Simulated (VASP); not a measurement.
The system is Sr2AlO.

```
Sr Al O
1.0
     3.74094    0.00000    0.00000
     0.38124    4.97770    0.00000
     1.31526    0.18049    4.98754
Sr Al O
2 1 1
Direct
  0.34597 0.81964 0.16672
  0.65403 0.18036 0.83328
  0.00000 0.50000 0.00000
  0.00000 0.50000 0.50000
```

```yaml
Program: VASP 6.6.1
Task: relaxation of cell and atoms
Functional: PBE
Potentials_or_basis: VASP PAW PBE potentials, release 64 (Sr_sv, Al, O)
Cutoff: 600 eV
k_mesh: 5 × 4 × 4
Occupations: gaussian, width 0.2 eV
Spin: no spin polarisation
```

At the start: pressure 18.7 GPa; volume 23.22 Å³/atom.

Q: Where does the relaxation end?

A: Over 24 steps the energy falls by 1835.9 meV/atom and the volume is 26.09 Å³/atom (+12.4 %); space group P-1 (No. 2, to 0.05 Å).

The path:
| step | energy change (eV) | largest force (eV/Å) | pressure (GPa) | volume (Å³) |
| --- | --- | --- | --- | --- |
| 1 | 0.0000 | 6.3406 | 18.68 | 92.87 |
| 2 | -4.6202 | 2.8850 | -3.83 | 132.33 |
| 3 | -4.6248 | 2.8677 | -3.96 | 133.03 |
| 4 | -5.7318 | 1.3113 | -1.55 | 124.03 |
| 5 | -5.8800 | 0.7165 | 1.24 | 119.48 |
| 6 | -5.8831 | 0.6390 | 0.79 | 120.07 |
| 7 | -6.0866 | 0.4532 | -0.57 | 120.90 |
| 8 | -6.2217 | 0.1743 | -2.47 | 121.56 |
| 9 | -6.3685 | 0.4428 | -1.38 | 114.97 |
| 10 | -6.4841 | 0.9501 | 0.60 | 106.70 |
| 11 | -6.6823 | 0.8264 | 0.78 | 103.56 |
| 12 | -6.8956 | 0.1315 | 4.18 | 92.85 |
| 13 | -6.9412 | 0.4915 | 2.22 | 96.88 |
| 14 | -6.9486 | 0.3733 | 2.81 | 95.41 |
| 15 | -7.0567 | 0.4508 | 0.31 | 99.72 |
| 16 | -7.0717 | 0.6603 | -1.10 | 102.60 |
| 17 | -7.1454 | 0.5497 | -0.77 | 102.85 |
| 18 | -7.2144 | 0.3347 | -0.05 | 103.05 |
| 19 | -7.2191 | 0.2614 | 0.25 | 103.04 |
| 20 | -7.2913 | 0.1631 | 0.21 | 104.06 |
| 21 | -7.3243 | 0.2810 | 0.34 | 105.02 |
| 22 | -7.3371 | 0.0523 | -0.78 | 106.62 |
| 23 | -7.3375 | 0.0752 | -0.62 | 106.37 |
| 24 | -7.3436 | 0.0603 | 0.07 | 104.36 |

Final structure:
```
CELL_PARAMETERS angstrom
3.71407 0.65818 -0.70306
0.56933 6.99243 0.08013
0.54179 1.05092 4.00086
ATOMIC_POSITIONS crystal
Sr 0.37248 0.76529 0.37253
Sr 0.62752 0.23471 0.62747
Al 0.00000 0.50000 0.00000
O 0.00000 0.50000 0.50000
```

Caveat: an odd number of electrons without spin polarisation forces a metal; a magnetic or distorted state may lie lower; the relaxation stopped at a loose force limit of 0.08 eV/Å, so its end isn't a converged minimum.

Run time: the PBE cell relaxation behind this (4 atoms in its input) took 19 min (wall time) on one MPI rank of Intel Xeon Platinum 8559C (Emerald Rapids). Command: `mpirun -np 1 vasp_std > vasp.out`. The host was shared with other jobs.
